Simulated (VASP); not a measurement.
# Co (P6/mmm) in VASP: further runs

Co is run at these levels: LDA; tasks: single point.

Program: VASP 6.6.1. These are calculated values, not measurements. Logs are shortened: lines on timing, memory, paths and dates and some standing lists are left out, and cuts for length are marked.

### 1 The cell of the first run

Symmetry: P6/mmm, No. 191, hexagonal system. Conventional cell: a = 3.963 Å, b = 3.963 Å, c = 2.426 Å, α = 90.00°, β = 90.00°, γ = 120.00°. Within 3.2 Å of Co (site symmetry 6/mmm) lie 14 Co at 2.43 to 2.59 Å. Within 3.0 Å of Co (site symmetry -6m2) lie 11 Co at 2.29 to 2.59 Å.

### 2 Single point, LDA (volume scaled by 1.12)

INCAR

```
ALGO     = Normal         # electronic algorithm
EDIFF    = 1E-6           # SCF threshold, eV
ENCUT    = 600            # plane-wave cutoff, eV
GGA      = CA             # functional
GGA_COMPAT= F            
ISIF     = 2              # what is computed and relaxed
ISMEAR   = -1             # smearing method
LASPH    = T              # aspherical terms in the spheres
LCHARG   = F              # write CHGCAR
LREAL    = F              # projectors in reciprocal space
LWAVE    = F              # write WAVECAR
NBANDS   = 20             # bands
NELM     = 120            # most SCF steps
PREC     = Accurate       # precision mode
SIGMA    = 0.1            # smearing width, eV
```

KPOINTS

```
k-points
0
Gamma
  11 11 15
```

POSCAR

```
Co
1.0
    3.9634931307      0.0000000000      0.0000000000
   -1.9817465654      3.4324857389      0.0000000000
    0.0000000000      0.0000000000      2.4264302084
Co
3
Direct
    0.0000000000      0.0000000000      0.0000000000
    0.3333333333      0.6666666667      0.5000000000
    0.6666666667      0.3333333333      0.5000000000
```

Potentials or basis: VASP PAW LDA potentials, release 64 (Co).

Launch:

```console
cat potpaw_LDA.64/Co/POTCAR > POTCAR
mpirun -np 1 vasp_std > vasp.out
```

OUTCAR:

```text
EDIFF = 1E-6
   ENCUT = 600
   GGA = CA
   ISIF = 2
   ISMEAR = -1
   LASPH = T
   LREAL = F
   NELM = 120
   PREC = Accurate

 ion  position               nearest neighbor table
   1  0.000  0.000  0.000-   2 2.59   3 2.59   2 2.59   3 2.59   3 2.59   3 2.59   2 2.59   2 2.59
                             3 2.59   3 2.59   2 2.59   2 2.59
   2  0.333  0.667  0.500-   3 2.29   3 2.29   3 2.29   1 2.59   1 2.59   1 2.59   1 2.59   1 2.59
                             1 2.59
   3  0.667  0.333  0.500-   2 2.29   2 2.29   2 2.29   1 2.59   1 2.59   1 2.59   1 2.59   1 2.59
                             1 2.59

  LATTYP: Found a hexagonal cell.
 ALAT       =     3.9634931307
 C/A-ratio  =     0.6121948817

  Lattice vectors:

 A1 = (   3.9634931307,   0.0000000000,   0.0000000000)
 A2 = (  -1.9817465654,   3.4324857389,   0.0000000000)
 A3 = (   0.0000000000,   0.0000000000,   2.4264302084)

Analysis of symmetry for initial positions (statically):
=====================================================================
 Subroutine PRICEL returns:
 Original cell was already a primitive cell.

 Routine SETGRP: Setting up the symmetry group for a
 hexagonal supercell.

 Subroutine GETGRP returns: Found 24 space group operations
 (whereof 24 operations were pure point group operations)
 out of a pool of 24 trial point group operations.

The static configuration has the point symmetry D_6h.

Analysis of symmetry for dynamics (positions and initial velocities):
=====================================================================
 Subroutine PRICEL returns:
 Original cell was already a primitive cell.

 Routine SETGRP: Setting up the symmetry group for a
 hexagonal supercell.

 Subroutine GETGRP returns: Found 24 space group operations
 (whereof 24 operations were pure point group operations)
 out of a pool of 24 trial point group operations.

The dynamic configuration has the point symmetry D_6h.

 Subroutine INISYM returns: Found 24 space group operations
 (whereof 24 operations are pure point group operations),
 and found     1 'primitive' translations

----------------------------------------------------------------------------------------

                                     Primitive cell

  volume of cell :      33.0107

  direct lattice vectors                    reciprocal lattice vectors
     3.963493131  0.000000000  0.000000000     0.252302695  0.145667029  0.000000000
    -1.981746565  3.432485739  0.000000000     0.000000000  0.291334058  0.000000000
     0.000000000  0.000000000  2.426430208     0.000000000  0.000000000  0.412128071

  length of vectors
     3.963493131  3.963493131  2.426430208     0.291334058  0.291334058  0.412128071

  position of ions in fractional coordinates (direct lattice)
     0.000000000  0.000000000  0.000000000
     0.333333333  0.666666667  0.500000000
     0.666666667  0.333333333  0.500000000

  ion indices of the primitive-cell ions
   primitive index   ion index
                 1           1
                 2           2
                 3           3

----------------------------------------------------------------------------------------

 KPOINTS: k-points

Automatic generation of k-mesh.
 Grid dimensions read from file:
 generate k-points for:   11   11   15

 Generating k-lattice:

  Cartesian coordinates                     Fractional coordinates (reciprocal lattice)
     0.022936609  0.013242457  0.000000000     0.090909091  0.000000000  0.000000000
     0.000000000  0.026484914  0.000000000     0.000000000  0.090909091  0.000000000
     0.000000000  0.000000000  0.027475205     0.000000000  0.000000000  0.066666667

  Length of vectors
     0.026484914  0.026484914  0.027475205

  Shift w.r.t. Gamma in fractional coordinates (k-lattice)
     0.000000000  0.000000000  0.000000000

 Subroutine IBZKPT returns following result:
 ===========================================

 Found    128 irreducible k-points:

 Following reciprocal coordinates:
            Coordinates               Weight
  0.000000  0.000000  0.000000      1.000000
  0.090909 -0.000000  0.000000      6.000000
  0.181818 -0.000000  0.000000      6.000000
  0.272727  0.000000  0.000000      6.000000
  0.363636 -0.000000  0.000000      6.000000
  0.454545  0.000000  0.000000      6.000000
[... 16 lines left out ...]
  0.090909  0.090909  0.066667     12.000000
  0.181818  0.090909  0.066667     24.000000
 [... further k-points ...]
   k-points           NKPTS =    128   k-points in BZ     NKDIM =    128   number of bands    NBANDS=     20
   number of dos      NEDOS =    301   number of ions     NIONS =      3
   total plane-waves  NPLWV =  20480
   dimension x,y,z NGX =    32 NGY =   32 NGZ =   20
   dimension x,y,z NGXF=    64 NGYF=   64 NGZF=   40
   ions per type =               3
   NGX,Y,Z   is equivalent  to a cutoff of  13.42, 13.42, 13.70 a.u.
   NGXF,Y,Z  is equivalent  to a cutoff of  26.84, 26.84, 27.41 a.u.
 SYSTEM =  unknown system
   PREC   = accura    normal or accurate (medium, high low for compatibility)
   ISTART =      0    job   : 0-new  1-cont  2-samecut
   ICHARG =      2    charge: 1-file 2-atom 10-const
   ISPIN  =      1    spin polarized calculation?
   LNONCOLLINEAR =      F non collinear calculations
   LSORBIT =      F    spin-orbit coupling
   LASPH  =      T    aspherical Exc in radial PAW
   ENCUT  =  600.0 eV  44.10 Ry    6.64 a.u.   7.92  7.92  4.85*2*pi/ulx,y,z
   NELM   =    120;   NELMIN=  2; NELMDL= -5     # of ELM steps
   EDIFF  = 0.1E-05   stopping-criterion for ELM
   LREAL  =      F    real-space projection
   EDIFFG = 0.1E-04   stopping-criterion for IOM
   NSW    =      0    number of steps for IOM
   IBRION =     -1    ionic relax: 0-MD 1-quasi-New 2-CG
   NFREE  =      0    steps in history (QN), initial steepest desc. (CG)
   ISIF   =      2    stress and relaxation
   ISYM   =      2    0-nonsym 1-usesym 2-fastsym
   POTIM  = 0.5000    time-step for ionic-motion
   TEBEG  =    0.0;   TEEND  =   0.0 temperature during run
   PSTRESS=    0.0 pullay stress
   NELECT =      27.0000    total number of electrons
   NUPDOWN=      -1.0000    fix difference up-down
   EMIN   =  10.00;   EMAX   =-10.00  energy-range for DOS
   EFERMI =   0.00;   METHOD = LEGACY
   ISMEAR =    -1;   SIGMA  =   0.10  broadening in eV -4-tet -1-fermi 0-gaus
   EFERMI_NEDOS =   21; number of points for ismear=-14 and -15
   IALGO  =     38    algorithm
   IMIX   =      4    mixing-type and parameters
     AMIX     =   0.40;   BMIX     =  1.00
     AMIX_MAG =   1.60;   BMIX_MAG =  1.00
  volume/ion in A,a.u.               =      11.00        74.26
  Fermi-wavevector in a.u.,A,eV,Ry     =   1.531009  2.893188 31.891919  2.343990
  Thomas-Fermi vector in A             =   2.638413
   LORBIT       =      0    0 simple, 1 ext, 2 COOP (PROOUT), +10 PAW based schemes
   GGA     = CA    functional components
   LHFCALC =     F    Hartree Fock is set to
   AEXX    =    0.0000 exact exchange contribution
   IVDW    =     0    specifies the selected vdW correction
   LEPSILON=     F    determine dielectric tensor
   LRPA    =     F    only Hartree local field effects (RPA)
 non-spin polarized calculation
  energy-cutoff  :      600.00
  volume of cell :       33.01
 maximum number of plane-waves:      1116
 NGX is ok and might be reduce to    32
   NGX = 15   NGY = 15   NGZ =  9

 number of electron      27.0000007 magnetization

 Free energy of the ion-electron system (eV)
  ---------------------------------------------------
  ext. energy  EPLUGINS =         0.00000000
  ---------------------------------------------------
  free energy    TOTEN  =       -23.43966414 eV

  energy without entropy =      -23.12286350  energy(sigma->0) =      -23.28126382

 E-fermi :   9.6489     XC(G=0): -13.6591

 val. band max:        9.6488376717   @ k =   0.3636  -0.0000   0.0667
 cond. band min:       9.6503030584   @ k =   0.3636   0.0909   0.4667
 fundamental gap:      0.0014653868
 Fermi energy:         9.6488727304

 k-point     1 :       0.0000    0.0000    0.0000
  band No.  band energies     occupation
      1       0.9756      2.00000
      2       5.7225      2.00000
      3       6.9400      2.00000
      4       6.9400      2.00000
      5       6.9518      2.00000
      6       6.9518      2.00000
[... 12 lines left out ...]
     19      16.4902      0.00000
     20      16.4902      0.00000

 k-point     2 :       0.0909   -0.0000    0.0000
  band No.  band energies     occupation
      1       1.0910      2.00000
      2       5.7336      2.00000
      3       6.6029      2.00000
      4       6.7543      2.00000
      5       6.9797      2.00000
      6       7.2507      2.00000
[... 12 lines left out ...]
     19      17.2300      0.00000
     20      17.9556      0.00000

 k-point     3 :       0.1818   -0.0000    0.0000
  band No.  band energies     occupation
      1       1.4320      2.00000
      2       5.7071      2.00000
      3       6.2505      2.00000
      4       6.6676      2.00000
      5       6.7319      2.00000
      6       7.4087      2.00000
[... 12 lines left out ...]
     19      17.1682      0.00000
     20      19.5299      0.00000

 k-point     4 :       0.2727    0.0000    0.0000
  band No.  band energies     occupation
      1       1.9823      2.00000
      2       5.4949      2.00000
      3       5.9617      2.00000
      4       6.5099      2.00000
      5       6.6703      2.00000
      6       7.3443      2.00000
[... 12 lines left out ...]
     19      17.0475      0.00000
     20      21.1994      0.00000

 k-point     5 :       0.3636   -0.0000    0.0000
  band No.  band energies     occupation
      1       2.7109      2.00000
      2       5.1565      2.00000
      3       5.4534      2.00000
      4       6.5827      2.00000
      5       6.7349      2.00000
      6       7.2007      2.00000
[... 12 lines left out ...]
     19      16.9729      0.00000
     20      22.9631      0.00000

 k-point     6 :       0.4545    0.0000    0.0000
  band No.  band energies     occupation
      1       3.5626      2.00000
      2       4.4593      2.00000
      3       5.1805      2.00000
      4       6.7833      2.00000
      5       6.8073      2.00000
      6       7.0043      2.00000
[... 12 lines left out ...]
     19      16.9401      0.00000
     20      24.8176      0.00000

 k-point     7 :       0.0909    0.0909    0.0000
  band No.  band energies     occupation
      1       1.3191      2.00000
      2       5.7288      2.00000
      3       6.3907      2.00000
      4       6.4811      2.00000
      5       7.0781      2.00000
      6       7.2656      2.00000
[... 12 lines left out ...]
     19      17.9984      0.00000
     20      18.0440      0.00000
[... 277 lines left out ...]
 k-point    20 :       0.2727    0.0000    0.0667
  band No.  band energies     occupation
      1       2.0981      2.00000
      2       5.5682      2.00000
      3       6.0197      2.00000
      4       6.5098      2.00000
      5       6.6607      2.00000
      6       7.4036      2.00000
[... 12 lines left out ...]
     19      17.0740      0.00000
     20      21.3013      0.00000

 k-point    21 :       0.3636   -0.0000    0.0667
  band No.  band energies     occupation
      1       2.8204      2.00000
      2       5.2364      2.00000
      3       5.5172      2.00000
      4       6.6046      2.00000
      5       6.7302      2.00000
      6       7.2554      2.00000
[... 12 lines left out ...]
     19      16.9922      0.00000
     20      23.0625      0.00000

 k-point    22 :       0.4545    0.0000    0.0667
  band No.  band energies     occupation
      1       3.6636      2.00000
      2       4.5494      2.00000
      3       5.2495      2.00000
      4       6.8039      2.00000
      5       6.8186      2.00000
      6       7.0507      2.00000
[... 12 lines left out ...]
     19      16.9564      0.00000
     20      24.9154      0.00000

 k-point    23 :       0.0909    0.0909    0.0667
  band No.  band energies     occupation
      1       1.4400      2.00000
      2       5.8095      2.00000
      3       6.3983      2.00000
      4       6.4669      2.00000
      5       7.0912      2.00000
      6       7.2017      2.00000
[... 12 lines left out ...]
     19      18.0707      0.00000
     20      18.1181      0.00000

 k-point    24 :       0.1818    0.0909    0.0667
  band No.  band energies     occupation
      1       1.8820      2.00000
      2       5.6760      2.00000
      3       6.0933      2.00000
      4       6.4065      2.00000
      5       6.9528      2.00000
      6       7.3814      2.00000
[... 12 lines left out ...]
     19      17.8000      0.00000
     20      19.4739      0.00000

 [... further k-points ...]

------------------------ aborting loop because EDIFF is reached ----------------------------------------

  FORCE on cell =-STRESS in cart. coord.  units (eV):
  Direction    XX          YY          ZZ          XY          YZ          ZX
  --------------------------------------------------------------------------------------
  -------------------------------------------------------------------------------------
  Total       -5.4530644     -5.4530644     -5.0574618      0.0000000     -0.0000000      0.0000000
  in kB     -264.6650228   -264.6650228   -245.4644145      0.0000000     -0.0000000      0.0000000
  external PRESSURE =    -258.2648201 kB  Pullay stress =       0.0000000 kB

 VOLUME and BASIS-vectors are now :
 -----------------------------------------------------------------------------
  energy-cutoff  :      600.00
  volume of cell :       33.01
      direct lattice vectors                 reciprocal lattice vectors
     3.963493131  0.000000000  0.000000000     0.252302695  0.145667029  0.000000000
    -1.981746565  3.432485739  0.000000000     0.000000000  0.291334058  0.000000000
     0.000000000  0.000000000  2.426430208     0.000000000  0.000000000  0.412128071

 POSITION                                       TOTAL-FORCE (eV/Angst)
 -----------------------------------------------------------------------------------
      0.00000      0.00000      0.00000         0.000000     -0.000000      0.000000
     -0.00000      2.28832      1.21322         0.000000     -0.000000     -0.000000
      1.98175      1.14416      1.21322        -0.000000      0.000000      0.000000
 -----------------------------------------------------------------------------------
    total drift:                               -0.000000      0.000000      0.000000

  FREE ENERGIE OF THE ION-ELECTRON SYSTEM (eV)
  ---------------------------------------------------
  free  energy   TOTEN  =       -23.4396641357 eV

  energy  without entropy=      -23.1228635012  energy(sigma->0) =      -23.28126382
```

Run time: 55 s. Hardware: 1 thread of Intel Xeon 6975P-C, shared host; peak memory 0.2 GiB.

What came out:

```yaml
Free_energy: -23.4397 eV
Pressure: -25.8 GPa
```

Levels at points of the mesh, in eV from the Fermi level:
```csv
k point,band 10,band 11,band 12,band 13,band 14,band 15,band 16,band 17,band 18,band 19
"(0.00, 0.00, 0.00)",-1.45,-0.90,-0.90,-0.87,-0.87,0.42,0.42,6.81,6.81,6.84
```

Caveat: the cell differs from its parent crystal (volume scaled by 1.12); the run has no spin polarisation.

### 3 Single point, LDA

This run uses another cell than the first one, of 9.82 Å³/atom, 0.893 times its volume.

INCAR

```
SYSTEM = Co
PREC     = Accurate       ! precision mode
ENCUT    = 520            ! plane-wave cutoff, eV
EDIFF    = 1E-6           ! SCF threshold, eV
ISMEAR   = -1             ! smearing method
SIGMA    = 0.1            ! smearing width, eV
LREAL    = .FALSE.        ! projectors in reciprocal space
LASPH    = .TRUE.         ! aspherical terms in the spheres
NELM     = 80             ! most SCF steps
ALGO     = Normal         ! electronic algorithm
ISIF     = 2              ! what is computed and relaxed
LWAVE    = .FALSE.        ! write WAVECAR
LCHARG   = .TRUE.         ! write CHGCAR
GGA      = CA             ! functional
LELF     = .TRUE.         ! ELF
LVHAR    = .TRUE.       
NBANDS   = 20             ! bands
```

KPOINTS

```
regular mesh
0
G
  9 9 13
  0 0 0
```

POSCAR

```
Co
1.0
    3.8165600701      0.0000000000      0.0000000000
   -1.9082800351      3.3052379758      0.0000000000
    0.0000000000      0.0000000000      2.3364785408
Co
3
Direct
    0.0000000000      0.0000000000      0.0000000000
    0.3333333333      0.6666666667      0.5000000000
    0.6666666667      0.3333333333      0.5000000000
```

Potentials or basis: VASP PAW LDA potentials, release 64 (Co).

Launch:

```console
cat potpaw_LDA.64/Co/POTCAR > POTCAR
mpirun -np 1 vasp_std > vasp.out
```

It took 34 s on 1 thread of Intel Xeon Platinum 8488C (Sapphire Rapids), shared host; peak memory 0.15 GiB.

It converged, with:

```
Free energy : -23.7699 eV
Pressure    : -0.7 GPa
```

Levels at points of the mesh, in eV from the Fermi level:
```
           k point  band 11  band 12  band 13  band 14  band 15  band 16  band 17  band 18
(0.00, 0.00, 0.00)    -1.07    -1.07    -1.04    -1.04     0.50     0.50     7.45     7.45
```

Caveat: the run has no spin polarisation. Spin polarisation is off, so any magnetic state and its effect on volume and gap are missing.

[end of part 1 of 2]
